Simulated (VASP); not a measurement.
A run of VASP 6.6.1 is set up as follows.

File INCAR:

```
SYSTEM = HC3N
ADDGRID = .FALSE.
ALGO = Normal
EDIFF = 1E-6
EFERMI = MIDGAP
ENCUT = 520
GGA = PE
GGA_COMPAT = .FALSE.
ISIF = 0
ISMEAR = 0
LASPH = .TRUE.
LCHARG = .FALSE.
LREAL = .FALSE.
LWAVE = .FALSE.
NBANDS = 22
NELM = 120
NELMDL = -8
PREC = Accurate
SIGMA = 0.03
```

File KPOINTS:

```
k-points
0
Gamma
  1 1 1
```

Contents of POSCAR:

```
HC3N
1.0
   10.0000000000      0.0000000000      0.0000000000
    0.0000000000     14.0000000000      0.0000000000
    0.0000000000      0.0000000000     10.0000000000
C N H
3 1 1
Direct
    0.4859950000      0.5951035700      0.5196450000
    0.4997450000      0.5105250000      0.5049750000
    0.5155250000      0.4141321400      0.4882650000
    0.5288850000      0.3328607100      0.4742050000
    0.4737150000      0.6701392900      0.5325950000
```

Potentials or basis: VASP PAW PBE potentials, release 64 (C, N, H).

Launch:

```console
$ cat potpaw_PBE.64/C/POTCAR potpaw_PBE.64/N/POTCAR potpaw_PBE.64/H/POTCAR > POTCAR
$ mpirun -np 1 vasp_gam > vasp.out
```

Task: Estimate the gap between the frontier levels.

Result: 5.24 eV.

Task: Predict the largest force.

Result: 2.097 eV/Å.

Forces on the atoms (eV/Å):
```
C   -0.122  1.034  0.127
C    0.149 -1.268 -0.157
C   -0.242  2.067  0.257
N    0.237 -2.022 -0.251
H   -0.021  0.188  0.024
```

Run time: the PBE single point behind this (5 atoms in its input) took 6.4 min of wall time on one MPI rank of AMD EPYC 7R43 (Zen 3). The host was shared, so the time is rough.
